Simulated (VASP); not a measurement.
# SiGe5N8 (Pm) in VASP: single point with r2SCAN

Aim: the single point of SiGe5N8 with r2SCAN.

Program: VASP 6.6.1. These are calculated values, not measurements. Logs are shortened: lines on timing, memory, paths and dates and some standing lists are left out, and cuts for length are marked.

## Step 1: The cell of the first run

Symmetry: Pm, No. 6, monoclinic system. Conventional cell: a = 7.962 Å, b = 3.050 Å, c = 7.973 Å, α = 90.00°, β = 119.89°, γ = 90.00°. Ge (site symmetry m) has 4 N at 1.83 to 1.84 Å within 2.4 Å. Within 2.4 Å of Ge (site symmetry m) lie 4 N at 1.83 Å. Ge (site symmetry m) has 4 N at 1.83 to 1.87 Å within 2.4 Å. Within 2.4 Å of Ge (site symmetry m) lie 4 N at 1.82 to 1.83 Å. Ge (site symmetry m) has 4 N at 1.82 to 1.84 Å within 2.4 Å. Within 2.3 Å of Si (site symmetry m) lie 4 N at 1.73 to 1.78 Å. N (site symmetry m) has 3 Ge at 1.82 to 1.84 Å within 2.4 Å. N (site symmetry m) has 1 Si at 1.73 Å and 2 Ge at 1.83 Å within 2.3 Å.

## Step 2: Single point, r2SCAN

File POSCAR:

```
SiGe5N8
1.0
    7.9730271815      0.0000000000     -0.0106953082
    0.0000000000      3.0498079669      0.0000000000
   -3.9957725483      0.0000000000      6.9076129373
Ge Si N
5 1 8
Direct
    0.5971429233      0.5000000000      0.8333530411
    0.7648632328      0.0000000000      0.5915414444
    0.2275010538      0.5000000000      0.4023187592
    0.1723020799      0.5000000000      0.7658545193
    0.4094395819      0.0000000000      0.1724383851
    0.8262824943      0.0000000000      0.2344957567
    0.3341582741      0.5000000000      0.6666158814
    0.6732471742      0.0000000000      0.3302171272
    0.6945222863      0.5000000000      0.6670849267
    0.6797157191      0.0000000000      0.9827842401
    0.0285672449      0.0000000000      0.6999832651
    0.9591132405      0.5000000000      0.2989637047
    0.2977538235      0.0000000000      0.3259909818
    0.3353908715      0.5000000000      0.0283579671
```

File INCAR.step1:

```
SYSTEM = SiGe5N8
  PREC = Accurate
  ENCUT = 520
  ISMEAR = -1
  SIGMA = 0.02
  LREAL = .FALSE.
  LASPH = .TRUE.
  NELM = 60
  NBANDS = 70
  GGA = PE
  ALGO = Normal
  EDIFF = 1E-4
  LWAVE = .TRUE.
  LCHARG = .FALSE.
```

File INCAR.step2:

```
SYSTEM = SiGe5N8
  PREC = Accurate
  ENCUT = 520
  EDIFF = 1E-7
  ISMEAR = -1
  SIGMA = 0.02
  LREAL = .FALSE.
  LASPH = .TRUE.
  NELM = 60
  ALGO = Normal
  ISIF = 2
  LWAVE = .FALSE.
  LCHARG = .FALSE.
  METAGGA = R2SCAN
  LMIXTAU = .TRUE.
  NBANDS = 70
  ISTART = 1
```

File KPOINTS:

```
regular mesh
0
G
  4 8 4
  0 0 0
```

Potentials or basis: VASP PAW PBE potentials, release 64 (Ge_d, Si, N).

Started as:

```sh
> cat potpaw_PBE.64/Ge_d/POTCAR potpaw_PBE.64/Si/POTCAR potpaw_PBE.64/N/POTCAR > POTCAR
> cp INCAR.step1 INCAR
> mpirun -np 1 vasp_std > vasp.out
> cp INCAR.step2 INCAR
> mpirun -np 1 vasp_std > vasp.out
```

OUTCAR:

```text
SYSTEM = SiGe5N8
   PREC = Accurate
   ENCUT = 520
   EDIFF = 1E-7
   ISMEAR = -1
   LREAL = .FALSE.
   LASPH = .TRUE.
   NELM = 60
   ISIF = 2
   METAGGA = R2SCAN
   ISTART = 1

 ion  position               nearest neighbor table
   1  0.597  0.500  0.833-   7 1.83  10 1.84  10 1.84   9 1.84
   2  0.765  0.000  0.592-   9 1.83   9 1.83  11 1.83   8 1.83
   3  0.228  0.500  0.402-  13 1.83  13 1.83   7 1.84  12 1.87
   4  0.172  0.500  0.766-  11 1.82  11 1.82   7 1.82  14 1.83
   5  0.409  0.000  0.172-  14 1.82  14 1.82   8 1.83  13 1.84
   6  0.826  0.000  0.234-   8 1.73  10 1.74  12 1.78  12 1.78
   7  0.334  0.500  0.667-   4 1.82   1 1.83   3 1.84
   8  0.673  0.000  0.330-   6 1.73   5 1.83   2 1.83
   9  0.695  0.500  0.667-   2 1.83   2 1.83   1 1.84
  10  0.680  0.000  0.983-   6 1.74   1 1.84   1 1.84
  11  0.029  0.000  0.700-   4 1.82   4 1.82   2 1.83
  12  0.959  0.500  0.299-   6 1.78   6 1.78   3 1.87
  13  0.298  0.000  0.326-   3 1.83   3 1.83   5 1.84
  14  0.335  0.500  0.028-   5 1.82   5 1.82   4 1.83

  LATTYP: Found a simple monoclinic cell.
 ALAT       =     7.9615342240
 B/A-ratio  =     0.3830678712
 C/A-ratio  =     1.0014444617
 COS(beta)  =    -0.4983963110

  Lattice vectors:

 A1 = (   3.9772546332,   0.0000000000,   6.8969176291)
 A2 = (   0.0000000000,   3.0498079669,   0.0000000000)
 A3 = (  -7.9730271815,   0.0000000000,   0.0106953082)

Analysis of symmetry for initial positions (statically):
=====================================================================
 Subroutine PRICEL returns:
 Original cell was already a primitive cell.

 Routine SETGRP: Setting up the symmetry group for a
 simple monoclinic supercell.

 Subroutine GETGRP returns: Found  2 space group operations
 (whereof  2 operations were pure point group operations)
 out of a pool of  4 trial point group operations.

The static configuration has the point symmetry C_1h.

Analysis of symmetry for dynamics (positions and initial velocities):
=====================================================================
 Subroutine PRICEL returns:
 Original cell was already a primitive cell.

 Routine SETGRP: Setting up the symmetry group for a
 simple monoclinic supercell.

 Subroutine GETGRP returns: Found  2 space group operations
 (whereof  2 operations were pure point group operations)
 out of a pool of  4 trial point group operations.

The dynamic configuration has the point symmetry C_1h.

 Subroutine INISYM returns: Found  2 space group operations
 (whereof  2 operations are pure point group operations),
 and found     1 'primitive' translations

----------------------------------------------------------------------------------------

                                     Primitive cell

  volume of cell :     167.8366

  direct lattice vectors                    reciprocal lattice vectors
     7.973027182  0.000000000 -0.010695308     0.125520276  0.000000000  0.072608364
     0.000000000  3.049807967  0.000000000     0.000000000  0.327889497  0.000000000
    -3.995772548  0.000000000  6.907612937     0.000194348  0.000000000  0.144880233

  length of vectors
     7.973034355  3.049807967  7.980057315     0.145007979  0.327889497  0.144880363

  position of ions in fractional coordinates (direct lattice)
     0.597142923  0.500000000  0.833353041
     0.764863233  0.000000000  0.591541444
     0.227501054  0.500000000  0.402318759
     0.172302080  0.500000000  0.765854519
     0.409439582  0.000000000  0.172438385
     0.826282494  0.000000000  0.234495757
     0.334158274  0.500000000  0.666615881
     0.673247174  0.000000000  0.330217127
     0.694522286  0.500000000  0.667084927
     0.679715719  0.000000000  0.982784240
     0.028567245  0.000000000  0.699983265
     0.959113241  0.500000000  0.298963705
     0.297753824  0.000000000  0.325990982
     0.335390872  0.500000000  0.028357967

  ion indices of the primitive-cell ions
   primitive index   ion index
                 1           1
                 2           2
                 3           3
                 4           4
                 5           5
                 6           6
                 7           7
                 8           8
                 9           9
                10          10
                11          11
                12          12
                13          13
                14          14

----------------------------------------------------------------------------------------

 KPOINTS: regular mesh

Automatic generation of k-mesh.
 Grid dimensions read from file:
 generate k-points for:    4    8    4

 Generating k-lattice:

  Cartesian coordinates                     Fractional coordinates (reciprocal lattice)
     0.031380069  0.000000000  0.018152091     0.250000000  0.000000000  0.000000000
     0.000000000  0.040986187  0.000000000     0.000000000  0.125000000  0.000000000
     0.000048587  0.000000000  0.036220058    -0.000000000  0.000000000  0.250000000

  Length of vectors
     0.036251995  0.040986187  0.036220091

  Shift w.r.t. Gamma in fractional coordinates (k-lattice)
     0.000000000  0.000000000  0.000000000

 Subroutine IBZKPT returns following result:
 ===========================================

 Found     50 irreducible k-points:

 Following reciprocal coordinates:
            Coordinates               Weight
  0.000000  0.000000  0.000000      1.000000
  0.250000  0.000000  0.000000      2.000000
  0.500000  0.000000  0.000000      1.000000
  0.000000  0.125000  0.000000      2.000000
  0.250000  0.125000  0.000000      4.000000
  0.500000  0.125000  0.000000      2.000000
[... 16 lines left out ...]
 -0.250000  0.125000  0.250000      4.000000
  0.000000  0.250000  0.250000      4.000000
 [... further k-points ...]
   k-points           NKPTS =     50   k-points in BZ     NKDIM =     50   number of bands    NBANDS=     70
   number of dos      NEDOS =    301   number of ions     NIONS =     14
   total plane-waves  NPLWV =  86400
   dimension x,y,z NGX =    60 NGY =   24 NGZ =   60
   dimension x,y,z NGXF=   120 NGYF=   48 NGZF=  120
   ions per type =               5   1   8
   NGX,Y,Z   is equivalent  to a cutoff of  12.51, 13.08, 12.50 a.u.
   NGXF,Y,Z  is equivalent  to a cutoff of  25.02, 26.16, 25.00 a.u.
 SYSTEM =  SiGe5N8
   PREC   = accura    normal or accurate (medium, high low for compatibility)
   ISTART =      1    job   : 0-new  1-cont  2-samecut
   ICHARG =      0    charge: 1-file 2-atom 10-const
   ISPIN  =      1    spin polarized calculation?
   LNONCOLLINEAR =      F non collinear calculations
   LSORBIT =      F    spin-orbit coupling
   LASPH  =      T    aspherical Exc in radial PAW
   ENCUT  =  520.0 eV  38.22 Ry    6.18 a.u.  14.82  5.67 14.84*2*pi/ulx,y,z
   NELM   =     60;   NELMIN=  2; NELMDL=  0     # of ELM steps
   EDIFF  = 0.1E-06   stopping-criterion for ELM
   LREAL  =      F    real-space projection
   EDIFFG = 0.1E-05   stopping-criterion for IOM
   NSW    =      0    number of steps for IOM
   IBRION =     -1    ionic relax: 0-MD 1-quasi-New 2-CG
   NFREE  =      0    steps in history (QN), initial steepest desc. (CG)
   ISIF   =      2    stress and relaxation
   ISYM   =      2    0-nonsym 1-usesym 2-fastsym
   POTIM  = 0.5000    time-step for ionic-motion
   TEBEG  =    0.0;   TEEND  =   0.0 temperature during run
   PSTRESS=    0.0 pullay stress
   NELECT =     114.0000    total number of electrons
   NUPDOWN=      -1.0000    fix difference up-down
   EMIN   =  10.00;   EMAX   =-10.00  energy-range for DOS
   EFERMI =   0.00;   METHOD = LEGACY
   ISMEAR =    -1;   SIGMA  =   0.02  broadening in eV -4-tet -1-fermi 0-gaus
   EFERMI_NEDOS =   21; number of points for ismear=-14 and -15
   IALGO  =     38    algorithm
   IMIX   =      4    mixing-type and parameters
     AMIX     =   0.40;   BMIX     =  1.00
     AMIX_MAG =   1.60;   BMIX_MAG =  1.00
  volume/ion in A,a.u.               =      11.99        80.90
  Fermi-wavevector in a.u.,A,eV,Ry     =   1.439067  2.719442 28.176480  2.070913
  Thomas-Fermi vector in A             =   2.557964
   LORBIT       =      0    0 simple, 1 ext, 2 COOP (PROOUT), +10 PAW based schemes
   METAGGA = R2SCAN    functional components
   LHFCALC =     F    Hartree Fock is set to
   AEXX    =    0.0000 exact exchange contribution
   IVDW    =     0    specifies the selected vdW correction
   LEPSILON=     F    determine dielectric tensor
   LRPA    =     F    only Hartree local field effects (RPA)
 non-spin polarized calculation
  energy-cutoff  :      520.00
  volume of cell :      167.84
 maximum number of plane-waves:      4548
   NGX = 29   NGY = 11   NGZ = 29

 number of electron     114.0000003 magnetization

 Free energy of the ion-electron system (eV)
  ---------------------------------------------------
  ext. energy  EPLUGINS =         0.00000000
  ---------------------------------------------------
  free energy    TOTEN  =      -156.33548740 eV

  energy without entropy =     -156.33548740  energy(sigma->0) =     -156.33548740

 E-fermi :   5.4919     XC(G=0): -11.7271

 val. band max:        5.0550692872   @ k =   0.0000   0.0000   0.0000
 cond. band min:       8.1000717091   @ k =   0.0000   0.0000   0.0000
 fundamental gap:      3.0450024219
 Fermi energy:         5.4919396948

 k-point     1 :       0.0000    0.0000    0.0000
  band No.  band energies     occupation
      1     -20.0878      2.00000
      2     -20.0607      2.00000
      3     -20.0355      2.00000
      4     -20.0003      2.00000
      5     -19.9957      2.00000
      6     -19.9589      2.00000
[... 61 lines left out ...]
     68      13.5926      0.00000
     69      13.9792      0.00000
[... 1654 lines left out ...]
     68      13.0802      0.00000
     69      13.3548      0.00000

 [... further k-points ...]

 [bands above 69 left out]

------------------------ aborting loop because EDIFF is reached ----------------------------------------

  FORCE on cell =-STRESS in cart. coord.  units (eV):
  Direction    XX          YY          ZZ          XY          YZ          ZX
  --------------------------------------------------------------------------------------
  -------------------------------------------------------------------------------------
  Total        0.5187438      0.5416108      0.5174035      0.0000000      0.0000000     -0.0106883
  in kB        4.9519577      5.1702466      4.9391627      0.0000000      0.0000000     -0.1020311
  external PRESSURE =       5.0204557 kB  Pullay stress =       0.0000000 kB

 VOLUME and BASIS-vectors are now :
 -----------------------------------------------------------------------------
  energy-cutoff  :      520.00
  volume of cell :      167.84
      direct lattice vectors                 reciprocal lattice vectors
     7.973027182  0.000000000 -0.010695308     0.125520276  0.000000000  0.072608364
     0.000000000  3.049807967  0.000000000     0.000000000  0.327889497  0.000000000
    -3.995772548  0.000000000  6.907612937     0.000194348  0.000000000  0.144880233

 POSITION                                       TOTAL-FORCE (eV/Angst)
 -----------------------------------------------------------------------------------
      1.43115      1.52490      5.75009        -0.003186      0.000000      0.004153
      3.73461      0.00000      4.07796        -0.009078      0.000000      0.000497
      0.20630      1.52490      2.77663         0.004017      0.000000      0.002555
     -1.68641      1.52490      5.28838        -0.008280      0.000000     -0.005825
      2.57545      0.00000      1.18676         0.004509      0.000000     -0.004245
      5.65098      0.00000      1.61097        -0.002350      0.000000     -0.003756
      0.00061      1.52490      4.60115         0.005234      0.000000     -0.001178
      4.04835      0.00000      2.27381         0.053424      0.000000     -0.017430
      2.87193      1.52490      4.60054        -0.011743      0.000000      0.002916
      1.49241      0.00000      6.78142         0.007154      0.000000      0.064029
     -2.56921      0.00000      4.83491        -0.007250      0.000000     -0.007217
      6.45244      1.52490      2.05487        -0.045691      0.000000     -0.020755
      1.07141      0.00000      2.24863         0.009704      0.000000     -0.004897
      2.56077      1.52490      0.19230         0.003536      0.000000     -0.008846
 -----------------------------------------------------------------------------------
    total drift:                               -0.008059     -0.000000     -0.000934

  FREE ENERGIE OF THE ION-ELECTRON SYSTEM (eV)
  ---------------------------------------------------
  free  energy   TOTEN  =      -156.3354874008 eV

  energy  without entropy=     -156.3354874008  energy(sigma->0) =     -156.33548740
```

Wall time 82 min (1 thread of Oxide Virtual Turin-like, shared host); peak memory 0.57 GiB.

What came out:

```yaml
Free_energy: -156.3355 eV
Pressure: 0.5 GPa
Largest_force: 0.064 eV/Å
Band_gap_on_the_k_mesh: 3.04 eV
```

Forces in eV/Å, atoms in the order of the input:
```
Ge  -0.003  0.000  0.004
Ge  -0.009  0.000  0.000
Ge   0.004  0.000  0.003
Ge  -0.008  0.000 -0.006
Ge   0.005  0.000 -0.004
Si  -0.002  0.000 -0.004
N    0.005  0.000 -0.001
N    0.053  0.000 -0.017
N   -0.012  0.000  0.003
N    0.007  0.000  0.064
N   -0.007  0.000 -0.007
N   -0.046  0.000 -0.021
N    0.010  0.000 -0.005
N    0.004  0.000 -0.009
```

Levels at points of the mesh, in eV from the valence-band top:
```tsv
k point	band 55	band 56	band 57	band 58	band 59	band 60
(0.00, 0.00, 0.00)	-0.46	-0.28	0.00	3.04	4.18	4.32
(0.50, 0.00, 0.00)	-0.54	-0.20	-0.02	3.84	4.29	4.68
(0.00, 0.50, 0.00)	-1.25	-1.23	-1.17	4.82	4.88	5.00
(0.50, 0.50, 0.00)	-1.19	-0.91	-0.86	4.36	4.61	5.66
(0.00, 0.00, 0.50)	-0.52	-0.18	-0.03	4.09	4.43	4.61
(0.50, 0.00, 0.50)	-0.59	-0.19	-0.02	4.01	4.37	4.56
(0.00, 0.50, 0.50)	-1.21	-0.94	-0.90	4.44	4.69	5.64
(0.50, 0.50, 0.50)	-1.19	-1.01	-0.92	4.63	4.95	5.58
```

Caveat: the PAW data sets were made with another functional, which shifts forces and pressure a little. A k mesh can miss the band edges.
